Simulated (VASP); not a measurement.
Input of a VASP 6.6.1 run:

Contents of INCAR:

```
PREC = Accurate
ENCUT = 600
EDIFF = 1E-6
ISMEAR = 0
SIGMA = 0.02
LREAL = False
LASPH = True
NELM = 120
ALGO = Normal
ISIF = 2
LWAVE = False
LCHARG = False
GGA = CA
NBANDS = 36
GGA_COMPAT = False
```

File KPOINTS:

```
Automatic mesh
0
Gamma
  8 6 8
```

Contents of POSCAR:

```
AlGaN2
1.0
   -3.1587616123      0.0000000000      0.0000000000
    0.0000000000      5.4617903158      0.0015714897
    1.5793808062     -2.7323772843     -5.0205757203
Al Ga N
2 2 4
Direct
    0.0025108954      0.3348350113      0.0050217908
    0.7504237146      0.4164058708      0.5008474291
    0.4997506220      0.8333063717     -0.0004987560
    0.2518233753      0.9198151278      0.5036467506
    0.8139966871      0.1536150242      0.6279933742
    0.3066680572      0.6337296846      0.6133361144
    0.5614027621      0.2332311551      0.1228055243
    0.0594238862      0.7210617544      0.1188477724
```

Potentials or basis: VASP PAW LDA potentials, release 64 (Al, Ga_d, N).

The run is started by

```bash
$ cat potpaw_LDA.64/Al/POTCAR potpaw_LDA.64/Ga_d/POTCAR potpaw_LDA.64/N/POTCAR > POTCAR
$ mpirun -np 1 vasp_std > vasp.out
```

Question: Predict the largest force.

Answer: 0.036 eV/Å.

Question: What does it give for the pressure?

Answer: -2.9 GPa.

Question: What does it give for the band gap on the k mesh?

Answer: 2.98 eV.

Forces on the atoms (eV/Å):
```
Al   0.000  0.001 -0.004
Al   0.000  0.000 -0.003
Ga   0.000  0.001 -0.003
Ga   0.000 -0.001 -0.005
N    0.000  0.028 -0.016
N    0.000 -0.027  0.024
N    0.000  0.024 -0.005
N    0.000 -0.026  0.012
```

Caveat: the stress differs along the axes, from -5 to 1 GPa. A k mesh can miss the band edges.

The LDA single point behind this (8 atoms in its input) took 11 min on one MPI rank of virtual AMD Turin. The host was shared with other jobs, which can slow a run.
